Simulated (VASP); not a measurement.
Crystal: Ru.

```
Ru
1.0
     2.70580    0.00000    0.00000
    -1.35290    2.34329    0.00000
     0.00000    0.00000    4.28190
Ru
2
Direct
  0.33333 0.66667 0.25000
  0.66667 0.33333 0.75000
```

Base run:

* Program: VASP 6.6.1
* Functional: LDA
* Potentials or basis: VASP PAW LDA potentials, release 64 (Ru_pv)
* Cutoff: 400 eV
* k mesh: 14 × 14 × 8
* Occupations: fermi-dirac, width 0.05 eV
* Spin: no spin polarisation

Its results: band gap on the k mesh zero (bands 14 and 15 overlap by 3.15 eV); pressure -12.3 GPa.

Q: The run is repeated on the same cell with these changes: functional from LDA to r2SCAN; potentials or basis from VASP PAW LDA potentials, release 64 (Ru_pv) to VASP PAW PBE potentials, release 64 (Ru_pv); cutoff from 400 eV to 440 eV. What comes out?

A: Band gap on the k mesh zero (bands 14 and 15 overlap by 3.27 eV); pressure -0.7 GPa.

Caveats: the cell stands under tension (at least some runs); an empty level that is flat over the whole mesh can mark a ghost state of the potentials, or a narrow d or f band (at least some runs); the PAW data sets were made with another functional, which shifts forces and pressure a little (at least some runs).

Run times: of two timed runs behind this (inputs of 2 atoms), the shorter needed 40 s of wall time and the longer 4 min, on one MPI rank of Intel Xeon 8481C. Launch command: `mpirun -np 1 vasp_std > vasp.out`. The machines were shared with other jobs, which can slow a run.
